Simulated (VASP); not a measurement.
# Al3GaN4 (Cmm2) in VASP: single point with LDA

Aim: the single point of Al3GaN4 with LDA.

Everything below comes from runs of VASP 6.6.1. Logs are shortened: lines on timing, memory, paths and dates and some standing lists are left out, and cuts for length are marked.

## Step 1: The cell of the first run

The structure is orthorhombic, space group Cmm2 (No. 35). The conventional cell has a = 6.232 Å, b = 6.232 Å, c = 4.407 Å, α = 90.00°, β = 90.00°, γ = 90.00°. Al (site symmetry 2) has 4 N at 1.90 Å within 2.5 Å. Within 2.5 Å of Al (site symmetry mm2) lie 4 N at 1.88 to 1.93 Å. Within 2.5 Å of Ga (site symmetry mm2) lie 4 N at 1.90 to 2.04 Å. N (site symmetry m) has 3 Al at 1.88 to 1.90 Å and 1 Ga at 2.04 Å within 2.5 Å. N (site symmetry m) has 1 Ga at 1.90 Å and 3 Al at 1.90 to 1.93 Å within 2.5 Å.

## Step 2: Single point, LDA

INCAR

```
SYSTEM = Al3GaN4
PREC     = Accurate       ! precision mode
ENCUT    = 600            ! plane-wave cutoff, eV
EDIFF    = 1E-6           ! SCF threshold, eV
ISMEAR   = 0              ! smearing method
SIGMA    = 0.05           ! smearing width, eV
LREAL    = .False.        ! projectors in reciprocal space
LASPH    = .True.         ! aspherical terms in the spheres
NELM     = 120            ! most SCF steps
ALGO     = Normal         ! electronic algorithm
ISIF     = 2              ! what is computed and relaxed
LWAVE    = .False.        ! write WAVECAR
LCHARG   = .False.        ! write CHGCAR
ISYM     = 0            
NBANDS   = 31             ! bands
GGA_COMPAT= .False.
```

KPOINTS

```
regular mesh
0
Gamma
  6 6 6
  0 0 0
```

POSCAR

```
Al3GaN4
1.0
    4.4069948456      0.0000000000      0.0000000000
    0.0000000000      4.4069948456      0.0000000000
    0.0000000000      0.0000000000      4.4069948456
Al Ga N
3 1 4
Direct
    0.5000000000      0.4853811448      0.0000000000
    0.5000000000     -0.0510551993      0.5000000000
    0.0000000000      0.4853811448      0.5000000000
    0.0000000000      0.0425846209      0.0000000000
    0.7593497497      0.7303809293      0.2406502503
    0.7300656857      0.2409654939      0.7300656857
    0.2406502503      0.7303809293      0.7593497497
    0.2699343143      0.2409654939      0.2699343143
```

Potentials or basis: VASP PAW LDA potentials, release 64 (Al, Ga_d, N).

Launch:

```sh
$ cat potpaw_LDA.64/Al/POTCAR potpaw_LDA.64/Ga_d/POTCAR potpaw_LDA.64/N/POTCAR > POTCAR
$ mpirun -np 1 vasp_std > vasp.out
```

OUTCAR:

```text
SYSTEM = Al3GaN4
   PREC = Accurate
   ENCUT = 600
   EDIFF = 1E-6
   ISMEAR = 0
   LREAL = .False.
   LASPH = .True.
   NELM = 120
   ISIF = 2
   ISYM = 0

 ion  position               nearest neighbor table
   1  0.500  0.485  0.000-   5 1.90   7 1.90   6 1.90   8 1.90   4 2.94   4 2.94   2 3.00   2 3.00
                             3 3.12   3 3.12   3 3.12   3 3.12   2 3.23   2 3.23
   2  0.500  0.949  0.500-   5 1.88   7 1.88   6 1.93   8 1.93   1 3.00   3 3.00   1 3.00   3 3.00
                             1 3.23   1 3.23   3 3.23   3 3.23
   3  0.000  0.485  0.500-   5 1.90   7 1.90   6 1.90   8 1.90   4 2.94   4 2.94   2 3.00   2 3.00
                             1 3.12   1 3.12   1 3.12   1 3.12   2 3.23   2 3.23
   4  0.000  0.043  0.000-   6 1.90   8 1.90   7 2.04   5 2.04   1 2.94   3 2.94   3 2.94   1 2.94

   5  0.759  0.730  0.241-   2 1.88   1 1.90   3 1.90   4 2.04
   6  0.730  0.241  0.730-   4 1.90   3 1.90   1 1.90   2 1.93
   7  0.241  0.730  0.759-   2 1.88   1 1.90   3 1.90   4 2.04
   8  0.270  0.241  0.270-   4 1.90   3 1.90   1 1.90   2 1.93

IMPORTANT INFORMATION: All symmetrisations will be switched off!
NOSYMM: (Re-)initialisation of all symmetry stuff for point group C_1.

----------------------------------------------------------------------------------------

                                     Primitive cell

  volume of cell :      85.5909

  direct lattice vectors                    reciprocal lattice vectors
     4.406994846  0.000000000  0.000000000     0.226911997  0.000000000  0.000000000
     0.000000000  4.406994846  0.000000000     0.000000000  0.226911997  0.000000000
     0.000000000  0.000000000  4.406994846     0.000000000  0.000000000  0.226911997

  length of vectors
     4.406994846  4.406994846  4.406994846     0.226911997  0.226911997  0.226911997

  position of ions in fractional coordinates (direct lattice)
     0.500000000  0.485381145  0.000000000
     0.500000000  0.948944801  0.500000000
     0.000000000  0.485381145  0.500000000
     0.000000000  0.042584621  0.000000000
     0.759349750  0.730380929  0.240650250
     0.730065686  0.240965494  0.730065686
     0.240650250  0.730380929  0.759349750
     0.269934314  0.240965494  0.269934314

  ion indices of the primitive-cell ions
   primitive index   ion index
                 1           1
                 2           2
                 3           3
                 4           4
                 5           5
                 6           6
                 7           7
                 8           8

----------------------------------------------------------------------------------------

 KPOINTS: regular mesh

Automatic generation of k-mesh.
 Grid dimensions read from file:
 generate k-points for:    6    6    6

 Generating k-lattice:

  Cartesian coordinates                     Fractional coordinates (reciprocal lattice)
     0.037818666  0.000000000  0.000000000     0.166666667  0.000000000  0.000000000
     0.000000000  0.037818666  0.000000000     0.000000000  0.166666667  0.000000000
     0.000000000  0.000000000  0.037818666     0.000000000  0.000000000  0.166666667

  Length of vectors
     0.037818666  0.037818666  0.037818666

  Shift w.r.t. Gamma in fractional coordinates (k-lattice)
     0.000000000  0.000000000  0.000000000

 Subroutine IBZKPT returns following result:
 ===========================================

 Found    112 irreducible k-points:

 Following reciprocal coordinates:
            Coordinates               Weight
  0.000000  0.000000  0.000000      1.000000
  0.166667  0.000000  0.000000      2.000000
  0.000000  0.166667  0.000000      2.000000
  0.000000  0.000000  0.166667      2.000000
  0.333333  0.000000  0.000000      2.000000
  0.000000  0.333333  0.000000      2.000000
[... 16 lines left out ...]
  0.000000 -0.333333  0.166667      2.000000
 -0.166667  0.000000  0.333333      2.000000
 [... further k-points ...]
   k-points           NKPTS =    112   k-points in BZ     NKDIM =    112   number of bands    NBANDS=     31
   number of dos      NEDOS =    301   number of ions     NIONS =      8
   total plane-waves  NPLWV =  46656
   dimension x,y,z NGX =    36 NGY =   36 NGZ =   36
   dimension x,y,z NGXF=    72 NGYF=   72 NGZF=   72
   ions per type =               3   1   4
   NGX,Y,Z   is equivalent  to a cutoff of  13.58, 13.58, 13.58 a.u.
   NGXF,Y,Z  is equivalent  to a cutoff of  27.16, 27.16, 27.16 a.u.
 SYSTEM =  Al3GaN4
   PREC   = accura    normal or accurate (medium, high low for compatibility)
   ISTART =      0    job   : 0-new  1-cont  2-samecut
   ICHARG =      2    charge: 1-file 2-atom 10-const
   ISPIN  =      1    spin polarized calculation?
   LNONCOLLINEAR =      F non collinear calculations
   LSORBIT =      F    spin-orbit coupling
   LASPH  =      T    aspherical Exc in radial PAW
   ENCUT  =  600.0 eV  44.10 Ry    6.64 a.u.   8.80  8.80  8.80*2*pi/ulx,y,z
   NELM   =    120;   NELMIN=  2; NELMDL= -5     # of ELM steps
   EDIFF  = 0.1E-05   stopping-criterion for ELM
   LREAL  =      F    real-space projection
   EDIFFG = 0.1E-04   stopping-criterion for IOM
   NSW    =      0    number of steps for IOM
   IBRION =     -1    ionic relax: 0-MD 1-quasi-New 2-CG
   NFREE  =      0    steps in history (QN), initial steepest desc. (CG)
   ISIF   =      2    stress and relaxation
   ISYM   =      0    0-nonsym 1-usesym 2-fastsym
   POTIM  = 0.5000    time-step for ionic-motion
   TEBEG  =    0.0;   TEEND  =   0.0 temperature during run
   PSTRESS=    0.0 pullay stress
   NELECT =      42.0000    total number of electrons
   NUPDOWN=      -1.0000    fix difference up-down
   EMIN   =  10.00;   EMAX   =-10.00  energy-range for DOS
   EFERMI =   0.00;   METHOD = LEGACY
   ISMEAR =     0;   SIGMA  =   0.05  broadening in eV -4-tet -1-fermi 0-gaus
   EFERMI_NEDOS =   21; number of points for ismear=-14 and -15
   IALGO  =     38    algorithm
   IMIX   =      4    mixing-type and parameters
     AMIX     =   0.40;   BMIX     =  1.00
     AMIX_MAG =   1.60;   BMIX_MAG =  1.00
  volume/ion in A,a.u.               =      10.70        72.20
  Fermi-wavevector in a.u.,A,eV,Ry     =   1.291265  2.440137 22.685883  1.667365
  Thomas-Fermi vector in A             =   2.423046
   LORBIT       =      0    0 simple, 1 ext, 2 COOP (PROOUT), +10 PAW based schemes
   GGA     = CA    functional components
   LHFCALC =     F    Hartree Fock is set to
   AEXX    =    0.0000 exact exchange contribution
   IVDW    =     0    specifies the selected vdW correction
   LEPSILON=     F    determine dielectric tensor
   LRPA    =     F    only Hartree local field effects (RPA)
 non-spin polarized calculation
 Gauss-broadening in eV      SIGMA  =   0.05
  energy-cutoff  :      600.00
  volume of cell :       85.59
 maximum number of plane-waves:      2897
   NGX = 17   NGY = 17   NGZ = 17

 number of electron      41.9999980 magnetization

 Free energy of the ion-electron system (eV)
  ---------------------------------------------------
  ext. energy  EPLUGINS =         0.00000000
  ---------------------------------------------------
  free energy    TOTEN  =       -62.52289385 eV

  energy without entropy =      -62.52289385  energy(sigma->0) =      -62.52289385

 E-fermi :   5.7293     XC(G=0): -11.4966

 val. band max:        5.5163712135   @ k =   0.1667   0.0000   0.1667
 cond. band min:       8.4964492568   @ k =   0.0000   0.0000   0.0000
 fundamental gap:      2.9800780433
 Fermi energy:         5.7293279041

 k-point     1 :       0.0000    0.0000    0.0000
  band No.  band energies     occupation
      1      -9.6081      2.00000
      2      -8.1247      2.00000
      3      -8.0327      2.00000
      4      -7.8557      2.00000
      5      -7.4439      2.00000
      6      -7.4345      2.00000
[... 23 lines left out ...]
     30      17.2313      0.00000
     31      17.2652      0.00000

 k-point     2 :       0.1667    0.0000    0.0000
  band No.  band energies     occupation
      1      -9.4820      2.00000
      2      -8.1714      2.00000
      3      -8.0200      2.00000
      4      -7.8644      2.00000
      5      -7.4417      2.00000
      6      -7.4302      2.00000
[... 23 lines left out ...]
     30      17.1133      0.00000
     31      17.4567      0.00000

 k-point     3 :       0.0000    0.1667    0.0000
  band No.  band energies     occupation
      1      -9.4897      2.00000
      2      -8.1280      2.00000
      3      -8.0507      2.00000
      4      -7.8706      2.00000
      5      -7.4401      2.00000
      6      -7.4333      2.00000
[... 23 lines left out ...]
     30      17.4236      0.00000
     31      17.4468      0.00000

 k-point     4 :       0.0000    0.0000    0.1667
  band No.  band energies     occupation
      1      -9.4820      2.00000
      2      -8.1714      2.00000
      3      -8.0200      2.00000
      4      -7.8644      2.00000
      5      -7.4417      2.00000
      6      -7.4302      2.00000
[... 23 lines left out ...]
     30      17.1133      0.00000
     31      17.4564      0.00000

 k-point     5 :       0.3333    0.0000    0.0000
  band No.  band energies     occupation
      1      -9.1330      2.00000
      2      -8.3220      2.00000
      3      -7.9955      2.00000
      4      -7.8954      2.00000
      5      -7.4381      2.00000
      6      -7.4154      2.00000
[... 23 lines left out ...]
     30      16.9220      0.00000
     31      17.3715      0.00000
[... 542 lines left out ...]
     30      16.3769      0.00000
     31      16.7113      0.00000

 k-point    22 :       0.0000    0.1667    0.3333
  band No.  band energies     occupation
      1      -9.0429      2.00000
      2      -8.3163      2.00000
      3      -8.0098      2.00000
      4      -7.8763      2.00000
      5      -7.4350      2.00000
      6      -7.4139      2.00000
[... 23 lines left out ...]
     30      16.5110      0.00000
     31      16.7661      0.00000

 k-point    23 :       0.0000   -0.3333    0.1667
  band No.  band energies     occupation
      1      -9.0831      2.00000
      2      -8.1819      2.00000
      3      -8.1006      2.00000
      4      -7.8761      2.00000
      5      -7.4290      2.00000
      6      -7.4256      2.00000
[... 23 lines left out ...]
     30      16.5215      0.00000
     31      16.8363      0.00000

 k-point    24 :      -0.1667    0.0000    0.3333
  band No.  band energies     occupation
      1      -9.0551      2.00000
      2      -8.3099      2.00000
      3      -8.0284      2.00000
      4      -7.8366      2.00000
      5      -7.4336      2.00000
      6      -7.4126      2.00000
[... 23 lines left out ...]
     30      16.3769      0.00000
     31      16.7113      0.00000

 [... further k-points ...]

------------------------ aborting loop because EDIFF is reached ----------------------------------------

  FORCE on cell =-STRESS in cart. coord.  units (eV):
  Direction    XX          YY          ZZ          XY          YZ          ZX
  --------------------------------------------------------------------------------------
  -------------------------------------------------------------------------------------
  Total       -2.1211414     -3.3018232     -2.1211401      0.0000179      0.0000207      0.8078541
  in kB      -39.7056739    -61.8068720    -39.7056500      0.0003346      0.0003880     15.1222322
  external PRESSURE =     -47.0727319 kB  Pullay stress =       0.0000000 kB

 VOLUME and BASIS-vectors are now :
 -----------------------------------------------------------------------------
  energy-cutoff  :      600.00
  volume of cell :       85.59
      direct lattice vectors                 reciprocal lattice vectors
     4.406994846  0.000000000  0.000000000     0.226911997  0.000000000  0.000000000
     0.000000000  4.406994846  0.000000000     0.000000000  0.226911997  0.000000000
     0.000000000  0.000000000  4.406994846     0.000000000  0.000000000  0.226911997

 POSITION                                       TOTAL-FORCE (eV/Angst)
 -----------------------------------------------------------------------------------
      2.20350      2.13907      0.00000        -0.000011      0.365815     -0.000025
      2.20350      4.18199      2.20350        -0.000011      1.333305      0.000012
      0.00000      2.13907      2.20350        -0.000003      0.365814      0.000013
      0.00000      0.18767      0.00000        -0.000012     -2.676168     -0.000002
      3.34645      3.21878      1.06054        -0.301101      0.162055      0.301091
      3.21740      1.06193      3.21740         0.253913      0.143548      0.253910
      1.06054      3.21878      3.34645         0.301105      0.162053     -0.301118
      1.18960      1.06193      1.18960        -0.253879      0.143578     -0.253880
 -----------------------------------------------------------------------------------
    total drift:                                0.000045     -0.000009      0.000048

  FREE ENERGIE OF THE ION-ELECTRON SYSTEM (eV)
  ---------------------------------------------------
  free  energy   TOTEN  =       -62.5228938458 eV

  energy  without entropy=      -62.5228938458  energy(sigma->0) =      -62.52289385
```

It took 5.4 min on 1 thread of Oxide Virtual Turin-like, shared host; peak memory 0.37 GiB.

Results:

```
Free energy            : -62.5229 eV
Pressure               : -4.7 GPa
Largest force          : 2.676 eV/Å
Band gap on the k mesh : 2.98 eV (least direct gap 3.00 eV)
```

Forces in eV/Å, atoms in the order of the input:
```
Al   0.000  0.366  0.000
Al   0.000  1.333  0.000
Al   0.000  0.366  0.000
Ga   0.000 -2.676  0.000
N   -0.301  0.162  0.301
N    0.254  0.144  0.254
N    0.301  0.162 -0.301
N   -0.254  0.144 -0.254
```

Levels at points of the mesh, in eV from the valence-band top:
```csv
k point,band 19,band 20,band 21,band 22,band 23,band 24
"(0.00, 0.00, 0.00)",-0.05,-0.03,-0.02,2.98,3.07,3.38
"(0.50, 0.00, 0.00)",-1.19,-0.95,-0.94,5.19,5.42,5.86
"(0.00, 0.50, 0.00)",-1.20,-1.04,-0.79,5.17,5.64,5.85
"(0.00, 0.00, 0.50)",-1.19,-0.95,-0.94,5.19,5.42,5.86
"(0.50, 0.50, 0.00)",-0.59,-0.52,-0.50,6.86,7.01,7.43
"(0.00, 0.50, 0.50)",-0.59,-0.52,-0.50,6.86,7.01,7.43
"(0.50, 0.00, 0.50)",-0.72,-0.55,-0.38,6.25,7.06,7.24
"(0.50, 0.50, 0.50)",-0.58,-0.34,-0.20,5.17,6.54,6.82
```

Caveat: the cell stands under tension; forces of over 1 eV/Å act on the atoms, so gaps and moduli don't describe the material at rest. A k mesh can miss the band edges.
